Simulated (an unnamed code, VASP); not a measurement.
**One calculation of AlAs, two programs**

```
CELL_PARAMETERS angstrom
4.03816 0.00000 0.00000
-2.01908 3.49715 0.00000
0.00000 0.00000 18.41728
ATOMIC_POSITIONS crystal
Al 0.33333 0.66667 0.26924
Al 0.66667 0.33333 0.48798
As 0.66667 0.33333 0.24434
As 0.00000 0.00000 0.46308
```

Alike in both runs: task single point; functional PBE; dispersion D3(BJ); k mesh 9 × 9 × 1; occupations gaussian, width 0.05 eV; no spin polarisation.

|  | VASP | unnamed code |
| --- | --- | --- |
| version | VASP 6.6.1 | unnamed code |
| potentials or method | VASP PAW PBE potentials, release 64 (Al, As), cutoff 400 eV | scalar-relativistic, plane waves, PAW |
| valence electrons in the cell | 16 | 36 |

```csv
,VASP,unnamed code,unnamed code less VASP
gap on the k mesh at the Fermi level (eV),1.30,1.30,+0.001
least direct gap on the mesh (eV),1.62,1.63,+0.005
rms of the force components (eV/Å),0.050,0.049,-0.0012
```

VASP's potentials hold 16 valence electrons a cell and the unnamed code's 36, so a difference there can come from the potentials and not from the codes.

Run times:

- unnamed code: 8.7 s of wall time on 1 thread of an Arm Neoverse V2, started by `dft run input.yaml --threads 1 --pin off --max-ram 3072MiB --backend cpu --events-out ev --progress --plain --runs-dir out`.

Each run was timed once on a shared host, so it is rough. A time includes anything else that the run computed. The unnamed code was a development build. These times show the scale of the cost.
